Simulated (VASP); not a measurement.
# CoH (Fm-3m) in VASP: single point with PBE

Aim: the single point of CoH with PBE.

Program: VASP 6.6.1. These are calculated values, not measurements. Logs are shortened: lines on timing, memory, paths and dates and some standing lists are left out, and cuts for length are marked.

## 1. The cell of the first run

The structure is cubic, space group Fm-3m (No. 225). Conventional cell: a = 3.702 Å, b = 3.702 Å, c = 3.702 Å, α = 90.00°, β = 90.00°, γ = 90.00°. Co (site symmetry m-3m) has 6 H at 1.85 Å within 2.5 Å. H (site symmetry m-3m) has 6 Co at 1.85 Å within 2.5 Å.

## 2. Single point, PBE, collinear spin, ferromagnetic start

Input file INCAR:

```
PREC = Accurate ; ENCUT = 520
EDIFF = 1E-7 ; ISMEAR = 0
SIGMA = 0.1 ; LREAL = False
LASPH = True ; NELM = 150
ALGO = Normal ; ISIF = 2
LWAVE = False ; LCHARG = True
ISPIN = 2 ; MAGMOM = 1.3 0
LORBIT = 11 ; LMAXMIX = 4
GGA = PE ; LELF = True
LVHAR = True ; NBANDS = 16
```

Input file KPOINTS:

```
regular mesh
0
Gamma
  26 26 26
```

Input file POSCAR:

```
CoH
1.0
    0.0000000000      1.8509361274      1.8509361274
    1.8509361274      0.0000000000      1.8509361274
    1.8509361274      1.8509361274      0.0000000000
Co H
1 1
Direct
    0.0000000000      0.0000000000      0.0000000000
    0.5000000000      0.5000000000      0.5000000000
```

Potentials or basis: VASP PAW PBE potentials, release 64 (Co, H).

Run with:

```
$ cat potpaw_PBE.64/Co/POTCAR potpaw_PBE.64/H/POTCAR > POTCAR
$ mpirun -np 1 vasp_std > vasp.out
```

OUTCAR:

```text
PREC = Accurate
   ENCUT = 520
   EDIFF = 1E-7
   ISMEAR = 0
   LREAL = False
   LASPH = True
   NELM = 150
   ISIF = 2
   ISPIN = 2
   LORBIT = 11
   GGA = PE

 ion  position               nearest neighbor table
   1  0.000  0.000  0.000-   2 1.85   2 1.85   2 1.85   2 1.85   2 1.85   2 1.85
   2  0.500  0.500  0.500-   1 1.85   1 1.85   1 1.85   1 1.85   1 1.85   1 1.85

  LATTYP: Found a face centered cubic cell.
 ALAT       =     3.7018722548

  Lattice vectors:

 A1 = (   0.0000000000,   1.8509361274,   1.8509361274)
 A2 = (   1.8509361274,   0.0000000000,   1.8509361274)
 A3 = (   1.8509361274,   1.8509361274,   0.0000000000)

Analysis of symmetry for initial positions (statically):
=====================================================================
 Subroutine PRICEL returns:
 Original cell was already a primitive cell.

 Routine SETGRP: Setting up the symmetry group for a
 face centered cubic supercell.

 Subroutine GETGRP returns: Found 48 space group operations
 (whereof 48 operations were pure point group operations)
 out of a pool of 48 trial point group operations.

The static configuration has the point symmetry O_h .

Analysis of symmetry for dynamics (positions and initial velocities):
=====================================================================
 Subroutine PRICEL returns:
 Original cell was already a primitive cell.

 Routine SETGRP: Setting up the symmetry group for a
 face centered cubic supercell.

 Subroutine GETGRP returns: Found 48 space group operations
 (whereof 48 operations were pure point group operations)
 out of a pool of 48 trial point group operations.

The dynamic configuration has the point symmetry O_h .

Analysis of structural, dynamic, and magnetic symmetry:
=====================================================================
 Subroutine PRICEL returns:
 Original cell was already a primitive cell.

 Routine SETGRP: Setting up the symmetry group for a
 face centered cubic supercell.

 Subroutine GETGRP returns: Found 48 space group operations
 (whereof 48 operations were pure point group operations)
 out of a pool of 48 trial point group operations.

The overall configuration has the point symmetry O_h .

 Subroutine INISYM returns: Found 48 space group operations
 (whereof 48 operations are pure point group operations),
 and found     1 'primitive' translations

----------------------------------------------------------------------------------------

                                     Primitive cell
[... 116 lines left out ...]
   GGA     = PE    functional components
   LHFCALC =     F    Hartree Fock is set to
   AEXX    =    0.0000 exact exchange contribution
   IVDW    =     0    specifies the selected vdW correction
   LEPSILON=     F    determine dielectric tensor
   LRPA    =     F    only Hartree local field effects (RPA)
 spin polarized calculation
 Gauss-broadening in eV      SIGMA  =   0.10
  energy-cutoff  :      520.00
  volume of cell :       12.68
 maximum number of plane-waves:       351
   NGX =  9   NGY =  9   NGZ =  9

 number of electron      10.0000000 magnetization       1.3000000

 number of electron       9.9999997 magnetization       1.1856304

 Free energy of the ion-electron system (eV)
  ---------------------------------------------------
  ext. energy  EPLUGINS =         0.00000000
  ---------------------------------------------------
  free energy    TOTEN  =       -10.38030820 eV

  energy without entropy =      -10.37400992  energy(sigma->0) =      -10.37715906

 E-fermi :  10.1074     XC(G=0): -13.3238

 val. band max:       10.1014644158   @ k =  -0.1923   0.1154   0.0385
 cond. band min:      10.1092069546   @ k =   0.5000   0.2692   0.0385
 fundamental gap:      0.0077425388
 Fermi energy:        10.1073558016

 spin component 1

 k-point     1 :       0.0000    0.0000    0.0000
  band No.  band energies     occupation
      1      -2.2817      1.00000
      2       7.4534      1.00000
      3       7.4534      1.00000
      4       7.4534      1.00000
      5       8.5226      1.00000
      6       8.5226      1.00000
[... 435 lines left out ...]
      5       8.9271      1.00000
      6       9.0288      1.00000
[... 8 lines left out ...]
     15      46.0681      0.00000
     16      46.9887      0.00000

 [... further k-points ...]

 spin component 2

 k-point     1 :       0.0000    0.0000    0.0000
  band No.  band energies     occupation
      1      -2.3095      1.00000
      2       8.7581      1.00000
      3       8.7581      1.00000
      4       8.7581      1.00000
      5       9.6300      1.00000
      6       9.6300      1.00000
[... 435 lines left out ...]
      5      10.2555      0.01810
      6      10.3673      0.00012
[... 8 lines left out ...]
     15      46.4441      0.00000
     16      47.1834      0.00000

 [... further k-points ...]

------------------------ aborting loop because EDIFF is reached ----------------------------------------

  FORCE on cell =-STRESS in cart. coord.  units (eV):
  Direction    XX          YY          ZZ          XY          YZ          ZX
  --------------------------------------------------------------------------------------
  -------------------------------------------------------------------------------------
  Total       -0.0273917     -0.0273917     -0.0273917      0.0000000      0.0000000     -0.0000000
  in kB       -3.4603967     -3.4603967     -3.4603967      0.0000000      0.0000000     -0.0000000
  external PRESSURE =      -3.4603967 kB  Pullay stress =       0.0000000 kB

 VOLUME and BASIS-vectors are now :
 -----------------------------------------------------------------------------
  energy-cutoff  :      520.00
  volume of cell :       12.68
      direct lattice vectors                 reciprocal lattice vectors
     0.000000000  1.850936127  1.850936127    -0.270133579  0.270133579  0.270133579
     1.850936127  0.000000000  1.850936127     0.270133579 -0.270133579  0.270133579
     1.850936127  1.850936127  0.000000000     0.270133579  0.270133579 -0.270133579

 POSITION                                       TOTAL-FORCE (eV/Angst)
 -----------------------------------------------------------------------------------
      0.00000      0.00000      0.00000         0.000000      0.000000      0.000000
      1.85094      1.85094      1.85094        -0.000000     -0.000000     -0.000000
 -----------------------------------------------------------------------------------
    total drift:                                0.000000     -0.000000     -0.000000

  FREE ENERGIE OF THE ION-ELECTRON SYSTEM (eV)
  ---------------------------------------------------
  free  energy   TOTEN  =       -10.3803082047 eV

  energy  without entropy=      -10.3740099176  energy(sigma->0) =      -10.37715906

 total charge

# of ion       s       p       d       tot
------------------------------------------
    1        0.394   0.529   7.423   8.347
    2        0.506   0.040   0.000   0.546
--------------------------------------------------
tot          0.900   0.569   7.423   8.893

 magnetization (x)

# of ion       s       p       d       tot
------------------------------------------
    1       -0.008  -0.021   1.250   1.221
    2       -0.006  -0.003   0.000  -0.009
--------------------------------------------------
tot         -0.014  -0.024   1.250   1.211
```

OSZICAR:

```text
N       E                     dE             d eps       ncg     rms          rms(c)
DAV:   1     0.288417857065E+02    0.28842E+02   -0.40884E+03 34240   0.721E+02
DAV:   2    -0.102109684041E+02   -0.39053E+02   -0.35853E+02 38064   0.148E+02
DAV:   3    -0.115959224065E+02   -0.13850E+01   -0.13743E+01 41024   0.281E+01
DAV:   4    -0.116058537934E+02   -0.99314E-02   -0.99294E-02 40872   0.221E+00
DAV:   5    -0.116060282208E+02   -0.17443E-03   -0.17442E-03 41968   0.270E-01    0.118E+01
DAV:   6    -0.107266512892E+02    0.87938E+00   -0.14152E+01 46704   0.390E+01    0.550E+00
DAV:   7    -0.104022771504E+02    0.32437E+00   -0.21431E+00 42504   0.149E+01    0.284E+00
DAV:   8    -0.103845777185E+02    0.17699E-01   -0.31773E-02 44768   0.996E-01    0.154E+00
DAV:   9    -0.103805267599E+02    0.40510E-02   -0.58761E-03 48848   0.396E-01    0.336E-01
DAV:  10    -0.103803336883E+02    0.19307E-03   -0.40548E-04 51904   0.117E-01    0.130E-01
DAV:  11    -0.103803001260E+02    0.33562E-04   -0.26129E-04 47512   0.131E-01    0.386E-02
DAV:  12    -0.103803065313E+02   -0.64054E-05   -0.16458E-05 42464   0.438E-02    0.121E-02
DAV:  13    -0.103803082276E+02   -0.16963E-05   -0.17554E-06 46744   0.795E-03    0.563E-03
DAV:  14    -0.103803082047E+02    0.22946E-07   -0.53435E-08 33376   0.181E-03
   1 F= -.10380308E+02 E0= -.10377159E+02  d E =-.629829E-02  mag=     1.1855
```

stdout:

```text
POSCAR found type information on POSCAR CoH
 POSCAR found :  2 types and       2 ions
 scaLAPACK will be used
 LDA part: xc-table for (Slater+PW92), standard interpolation
 POSCAR, INCAR and KPOINTS ok, starting setup
 FFT: planning ... GRIDC
 FFT: planning ... GRID_SOFT
 FFT: planning ... GRID
 WAVECAR not read
 entering main loop
```

It took 2.8 min on 1 thread of Intel Xeon Platinum 8259CL at 2.50GHz (Skylake/Cascade Lake), shared host; peak memory 0.27 GiB.

Results:

```yaml
Free_energy: -10.3803 eV
Pressure: -0.3 GPa
Net_moment: 1.19 μB per cell
Site_moments: Co +1.22; H -0.01 μB
Valence_electrons_inside_the_program's_atomic_spheres: Co 8.35; H 0.55
```
